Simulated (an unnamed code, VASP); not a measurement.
# Ni in VASP and in the unnamed code

INCAR

```
PREC = Accurate
ENCUT = 600
EDIFF = 1E-6
ISMEAR = -1
SIGMA = 0.1
LREAL = F
LASPH = T
NELM = 200
ALGO = Normal
ISIF = 2
LWAVE = F
LCHARG = T
ISPIN = 2
MAGMOM = 0.6 0.6 -0.6
LORBIT = 11
LMAXMIX = 4
LELF = T
LVHAR = T
NBANDS = 26
GGA_COMPAT = F
```

KPOINTS

```
Automatic mesh
0
Gamma
  14 14 5
```

The input POSCAR:

```
Ni
1.0
    0.0000000000      1.7619350000      1.7619350000
   -1.7619350000      1.7619350000      0.0000000000
   -3.5238700000     -3.5238700000      3.5238700000
Ni
3
Direct
    0.0000000000      0.0000000000      0.0000000000
    0.3333333333      0.3333333333      0.3333333333
    0.6666666667      0.6666666667      0.6666666667
```

Input for the unnamed code:

```yaml
crystal:
  lattice:
    - [0.0, 1.761935, 1.761935]
    - [-1.761935, 1.761935, 0.0]
    - [-3.52387, -3.52387, 3.52387]
  atoms:
    - { symbol: Ni, position: [0.0, 0.0, 0.0], spin: 0.6 }
    - { symbol: Ni, position: [0.3333333333, 0.3333333333, 0.3333333333], spin: 0.6 }
    - { symbol: Ni, position: [0.6666666667, 0.6666666667, 0.6666666667], spin: -0.6 }
magnetization:
  spin_polarized: true
kpoints:
  mp_grid: { grid: [14, 14, 5] }
scf:
  occupations: { method: fermi_dirac, width: 0.1 }
  lower_state_search: "off"
hamiltonian:
  xc: lda
  pseudopotentials: { kind: all_electron, lapw: { basis_error: 0.0005 } }
output:
  forces: true
  stress: true
  eigenvalues: true
  populations: true
```

Alike in both runs: task single point; functional LDA; k mesh 14 × 14 × 5; occupations fermi-dirac, width 0.1 eV; collinear spin.

|  | VASP | unnamed code |
| --- | --- | --- |
| version | VASP 6.6.1 | unnamed code |
| potentials or method | VASP PAW LDA potentials, release 64 (Ni), cutoff 600 eV | all-electron LAPW, scalar-relativistic |

```csv
,VASP,unnamed code,unnamed code less VASP
pressure (GPa),-17.6,-17.7,-0.07
"traceless stress, the component that is largest in VASP (GPa)",0.05,0.03,-0.018
net moment per atom (μB),0.56,0.59,+0.027
size of the moment on the site where the two differ most (μB),0.57,0.61,+0.040
```

LDA's correlation is that of Perdew and Zunger in VASP and of Perdew and Wang (1992) in the unnamed code. Site moments also hang on the region over which each program counts them. The unnamed code ran all-electron here, and VASP with PAW potentials. The unnamed code's warnings: seeded moment not kept.

Time and hardware:

|  | VASP | unnamed code |
| --- | --- | --- |
| wall time | not given | 131 s |
| run on | 1 core | 2 threads |
| processor | virtual AMD Turin | Arm Neoverse V1 |
| launch command | `mpirun -np 1 vasp_std > vasp.out` | `dft run input.yaml --threads 2 --pin off --max-ram 6144MiB --backend cpu --events-out ev --progress --plain --runs-dir out` |

Each time is that of a single run on a host shared with other jobs, which can slow it. A run may also have computed things that aren't shown. The unnamed code was a development build. These times show the scale of the cost.
